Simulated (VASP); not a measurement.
## WS: elastic constants with LDA

WS:

```
CELL_PARAMETERS angstrom
3.00789 0.00000 0.00000
0.00000 3.00789 0.00000
0.00000 0.00000 3.00789
ATOMIC_POSITIONS crystal
W 0.50000 0.50000 0.50000
S 0.00000 0.00000 0.00000
```

* Program: VASP 6.6.1
* Task: elastic constants
* Functional: LDA
* Potentials or basis: VASP PAW LDA potentials, release 64 (W_sv, S)
* Cutoff: 600 eV
* k mesh: 7 × 7 × 7
* Occupations: fermi-dirac, width 0.05 eV
* Spin: no spin polarisation
* Dipole correction: no
* Ions in elastic constants: relaxed
* Further INCAR settings: ALGO = Normal; EDIFF = 1e-08; IBRION = 6; POTIM = 0.015; NSW = 1; ISIF = 3

```
Elastic constants C11, C12, C44                         : 355, 162, 25 GPa
Voigt bulk modulus                                      : 226 GPa
Highest phonon frequency at Γ, LO-TO splitting left out : 152 cm⁻¹
```

Phonon frequencies in cm⁻¹ (negative: imaginary):
```tsv
q point	frequencies
(0.000, 0.000, 0.000)	0 0 0 152 152 152
```

Elastic tensor in Voigt notation (GPa, in the Cartesian axes of the cell as first typed):
```
355 162 162   0   0   0
162 355 162   0   0   0
162 162 355   0   0   0
  0   0   0  25   0   0
  0   0   0   0  25   0
  0   0   0   0   0  25
```

Clamped-ion elastic tensor (GPa):
```
355 162 162   0   0   0
162 355 162   0   0   0
162 162 355   0   0   0
  0   0   0  25   0   0
  0   0   0   0  25   0
  0   0   0   0   0  25
```

Wall time 5.4 min on 1 thread of Intel Xeon 8259CL (shared host), peak memory 0.2 GiB.

Note on the elastic constants: the cell is under a tension of 10.3 GPa (a pressure of −10.3 GPa), the mean of the first three numbers on the first "in kB" line of OUTCAR. VASP's IBRION = 6 tables leave the pressure out of the nine constants of the upper-left block (C11, C12, …, C33). This is a convention, and it matters only for a stressed cell: the moduli and the test of stability need the slopes of stress against strain, which include it. So 10.3 GPa was taken from those nine, and the others, such as C44, are unchanged. That makes C11 355 GPa in place of 366, and the Voigt bulk modulus 226 GPa in place of 237.

Caveat: the cell is under stress, which shifts elastic constants.
